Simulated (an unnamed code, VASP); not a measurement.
# Two plane-wave programs on MgO2

INCAR

```
PREC = Accurate
ENCUT = 840
EDIFF = 1E-6
ISMEAR = 0
SIGMA = 0.05
LREAL = False
LASPH = True
NELM = 120
ALGO = Normal
ISIF = 2
LWAVE = False
LCHARG = False
GGA = PS
NBANDS = 18
GGA_COMPAT = False
```

File KPOINTS:

```
Automatic mesh
0
Gamma
  12 12 12
```

POSCAR

```
MgO2
1.0
    1.6047610160      0.9265092046      3.5813283468
   -1.6047610160      0.9265092046      3.5813283468
    0.0000000000     -1.8530184092      3.5813283468
Mg O
1 2
Direct
    0.0000000000      0.0000000000      0.0000000000
    0.4287860000      0.4287860000      0.4287860000
    0.5712140000      0.5712140000      0.5712140000
```

Input for the unnamed code:

```yaml
crystal:
  lattice:
    - [1.604761016, 0.9265092046, 3.5813283468]
    - [-1.604761016, 0.9265092046, 3.5813283468]
    - [0.0, -1.8530184092, 3.5813283468]
  atoms:
    - { symbol: Mg, position: [0.0, 0.0, 0.0] }
    - { symbol: O, position: [0.428786, 0.428786, 0.428786] }
    - { symbol: O, position: [0.571214, 0.571214, 0.571214] }
basis:
  ecutwfc: 420
kpoints:
  mp_grid: { grid: [12, 12, 12] }
hamiltonian:
  xc: pbesol
scf:
  occupations: { method: gaussian, width: 0.05 }
output:
  forces: true
  stress: true
  eigenvalues: true
```

Change from the starting cell: strain +0.000 along x and y, +0.025 along z, atoms carried along.

Alike in both runs: task single point; functional PBEsol; k mesh 12 × 12 × 12; occupations gaussian, width 0.05 eV; no spin polarisation.

|  | VASP | unnamed code |
| --- | --- | --- |
| version | VASP 6.6.1 | unnamed code |
| potentials or method | VASP PAW PBE potentials, release 64 (Mg_sv, O) | scalar-relativistic, plane waves, PAW |
| plane-wave cutoff (eV) | 840 | 420 |
| valence electrons in the cell | 22 | 22 |

```tsv
	VASP	unnamed code	unnamed code less VASP
gap on the k mesh at the Fermi level (eV)	1.72	1.74	+0.021
least direct gap on the mesh (eV)	1.72	1.74	+0.021
pressure (GPa)	-8.5	-8.7	-0.25
traceless stress, the component that is largest in VASP (GPa)	-8.77	-9.29	-0.522
rms of the force components (eV/Å)	0.355	0.396	+0.0410
```

VASP's potentials were made for PBE, not for PBEsol. Atom by atom the forces differ by 0.041 eV/Å (rms over components).

Run times:

|  | unnamed code | VASP |
| --- | --- | --- |
| wall time | 4.6 s | not given |
| run on | 1 thread | 1 core |
| processor | Intel Xeon Platinum 8259CL (Skylake/Cascade Lake) | Intel Xeon Platinum 8375C (Ice Lake) |
| launch command | `dft run input.yaml --threads 1 --pin off --max-ram 2560MiB --backend cpu --events-out ev --progress --plain --runs-dir out` | `mpirun -np 1 vasp_std > vasp.out` |

Each run was timed once on a host shared with other jobs, which can slow it. A time includes anything else that the run computed. The unnamed code was a development build. These times show the scale of the cost.
